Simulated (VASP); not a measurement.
A run of VASP 6.6.1:

Contents of INCAR:

```
SYSTEM = GdO
PREC     = Accurate       ! precision mode
ENCUT    = 600            ! plane-wave cutoff, eV
EDIFF    = 1E-6           ! SCF threshold, eV
ISMEAR   = 0              ! smearing method
SIGMA    = 0.05           ! smearing width, eV
LREAL    = .FALSE.        ! projectors in reciprocal space
LASPH    = .TRUE.         ! aspherical terms in the spheres
NELM     = 200            ! most SCF steps
ALGO     = Normal         ! electronic algorithm
ISIF     = 2              ! what is computed and relaxed
LWAVE    = .FALSE.        ! write WAVECAR
LCHARG   = .FALSE.        ! write CHGCAR
ISPIN    = 2              ! spin polarisation
MAGMOM   = 7.84 -0.02     ! initial moments
LORBIT   = 11             ! projections on sites
LMAXMIX  = 6              ! l up to which the mixer works
LDAU     = .TRUE.         ! DFT+U
LDAUTYPE = 2            
LDAUL    = 3 -1           ! shell
LDAUU    = 6 0            ! U, eV
LDAUJ    = 0 0          
LDAUPRINT= 1            
GGA      = PE             ! functional
NBANDS   = 23             ! bands
GGA_COMPAT= .FALSE.
```

The input KPOINTS:

```
Automatic mesh
0
G
  10 10 10
  0 0 0
```

The input POSCAR:

```
GdO
1.0
    2.8905371005      0.0000000000      0.0000000000
    0.0000000000      2.8905371005      0.0000000000
    0.0000000000      0.0000000000      2.8905371005
Gd O
1 1
Direct
    0.0000000000      0.0000000000      0.0000000000
    0.5000000000      0.5000000000      0.5000000000
```

Potentials or basis: VASP PAW PBE potentials, release 64 (Gd, O).

Command:

```sh
$ cat potpaw_PBE.64/Gd/POTCAR potpaw_PBE.64/O/POTCAR > POTCAR
$ mpirun -np 1 vasp_std > vasp.out
```

Hardware: 1 thread of Intel Xeon 8481C, on a shared host.

Problem. Estimate the wall time of this run.

Solution. It took 68 s on 1 thread of Intel Xeon 8481C (shared host), peak memory 0.2 GiB. Counts: scf iterations 15, k points 56.
